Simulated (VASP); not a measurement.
Ga4AsN3:

```
N Ga As
1.0
     4.52331    0.00000    0.00000
     0.00000    4.52331    0.00000
     0.00000    0.00000    4.52331
N Ga As
3 4 1
Direct
  0.50000 0.00000 0.00000
  0.00000 0.50000 0.00000
  0.00000 0.00000 0.50000
  0.25000 0.75000 0.75000
  0.75000 0.25000 0.75000
  0.75000 0.75000 0.25000
  0.25000 0.25000 0.25000
  0.50000 0.50000 0.50000
```

- Program: VASP 6.6.1
- Task: relaxation of cell and atoms
- Functional: PBE
- Potentials or basis: VASP PAW PBE potentials, release 64 (N, Ga_d, As)
- Cutoff: 600 eV
- k mesh: 6 × 6 × 6
- Occupations: fermi-dirac, width 0.02 eV
- Spin: no spin polarisation

At the start: pressure 55.2 GPa; volume 11.57 Å³/atom.

Problem. Where does the relaxation end?

Solution. Over 14 steps the energy falls by 743.1 meV/atom and the volume is 14.37 Å³/atom (+24.2 %); space group P-43m (No. 215, to 0.1 Å) before and after.

Step by step:
```tsv
step	energy change (eV)	largest force (eV/Å)	pressure (GPa)	volume (Å³)
1	0.0000	9.4593	55.22	92.55
2	-0.6486	1.5092	-17.22	156.88
3	-5.7900	1.2579	-1.78	116.26
4	-5.8637	0.9441	0.36	114.26
5	-5.8903	0.5926	2.85	112.23
6	-5.8891	0.6688	2.33	112.65
7	-5.9376	0.1450	-1.28	116.25
8	-5.9388	0.2127	-0.97	115.79
9	-5.9438	0.0841	0.20	114.84
10	-5.9444	0.0105	-0.15	115.07
11	-5.9444	0.0176	-0.05	115.05
12	-5.9444	0.0049	0.07	114.97
13	-5.9444	0.0084	0.02	114.98
14	-5.9444	0.0048	0.01	114.98
```

Final structure:
```
N Ga As
1.0
     4.86266    0.00000    0.00000
     0.00000    4.86266    0.00000
     0.00000    0.00000    4.86266
N Ga As
3 4 1
Direct
  0.50000 0.00000 0.00000
  0.00000 0.50000 0.00000
  0.00000 0.00000 0.50000
  0.22710 0.77290 0.77290
  0.77290 0.22710 0.77290
  0.77290 0.77290 0.22710
  0.22710 0.22710 0.22710
  0.50000 0.50000 0.50000
```

Caveat: the volume moved by over 15 % at a fixed basis, so the end points are rough.

Timing: a run of the PBE cell relaxation behind this (8 atoms in its input) took 6.6 min (wall time) on one MPI rank of AMD EPYC 9R45 (Zen 5). Launch command: `mpirun -np 1 vasp_std > vasp.out`. The host was shared with other jobs.
